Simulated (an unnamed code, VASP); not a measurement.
# Cr in VASP and in the unnamed code

```
CELL_PARAMETERS angstrom
-1.39425 1.39425 1.39425
1.39425 -1.39425 1.39425
1.39425 1.39425 -1.39425
ATOMIC_POSITIONS crystal
Cr 0.00000 0.00000 0.00000
```

Alike in both runs: task single point; functional LDA; k mesh 10 × 10 × 10; occupations fermi-dirac, width 0.1 eV; no spin polarisation.

```csv
,VASP,unnamed code
version,VASP 6.6.1,unnamed code
potentials or method,"VASP PAW LDA potentials, release 64 (Cr_pv), cutoff 500 eV","plane waves (420 eV) with PAW, scalar-relativistic"
valence electrons in the cell,12,14
```

|  | VASP | unnamed code | unnamed code less VASP |
| --- | --- | --- | --- |
| pressure (GPa) | 0.4 | 0.4 | +0.02 |

LDA's correlation is that of Perdew and Zunger in VASP and of Perdew and Wang (1992) in the unnamed code. VASP's potentials hold 12 valence electrons a cell and the unnamed code's 14, so a difference there can come from the potentials and not from the codes.

Cost of the runs:

|  | VASP | unnamed code |
| --- | --- | --- |
| wall time | not given | 0.44 s |
| run on | 1 core | 2 threads |
| processor | Intel Xeon 8259CL | Arm Neoverse V1 |
| launch command | `mpirun -np 1 vasp_std > vasp.out` | `dft run input.yaml --threads 2 --pin off --max-ram 5120MiB --backend cpu --events-out ev --progress --plain --runs-dir out` |

Each time is that of a single run on a shared host, so it is rough. A run may also have computed things that aren't shown. The unnamed code was a development build. These times show the scale of the cost.
